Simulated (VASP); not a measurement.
Write the native input for VASP 6.6.1 that does the following.

```yaml
Task: single point
Functional: PBEsol
Potentials_or_basis: VASP PAW PBE potentials, release 64 (Mg, S)
Cutoff: 600 eV
k_mesh: 8 × 8 × 8
Occupations: gaussian, width 0.02 eV
Spin: no spin polarisation
Dipole_correction: no
Further_INCAR_settings: ALGO = Normal; EDIFF = 1e-06; NBANDS = 11
```

The structure of MgS lies in POSCAR:

```
MgS
1.0
    0.0000000000      2.5909111850      2.5909111850
    2.5909111850      0.0000000000      2.5909111850
    2.5909111850      2.5909111850      0.0000000000
Mg S
1 1
Direct
    0.0000000000      0.0000000000      0.0000000000
    0.5000000000      0.5000000000      0.5000000000
```

One way to write it, as run:

INCAR

```
PREC = Accurate
ENCUT = 600
EDIFF = 1E-6
ISMEAR = 0
SIGMA = 0.02
LREAL = False
LASPH = True
NELM = 120
ALGO = Normal
ISIF = 2
LWAVE = False
LCHARG = False
GGA = PS
NBANDS = 11
GGA_COMPAT = False
```

KPOINTS

```
Automatic mesh
0
Gamma
  8 8 8
```

Potentials or basis: VASP PAW PBE potentials, release 64 (Mg, S).

Run with:

```bash
$ cat potpaw_PBE.64/Mg/POTCAR potpaw_PBE.64/S/POTCAR > POTCAR
$ mpirun -np 1 vasp_std > vasp.out
```

It gave:

The pressure is -0.2 GPa and the band gap on the k mesh is 2.73 eV (least direct gap 3.69 eV).

Caveat: the PAW data sets were made with another functional, which shifts forces and pressure a little.

Wall time 9.1 s on 1 thread of Intel(R) Xeon(R) Processor (Emerald Rapids), on a shared host, peak memory 0.17 GiB.
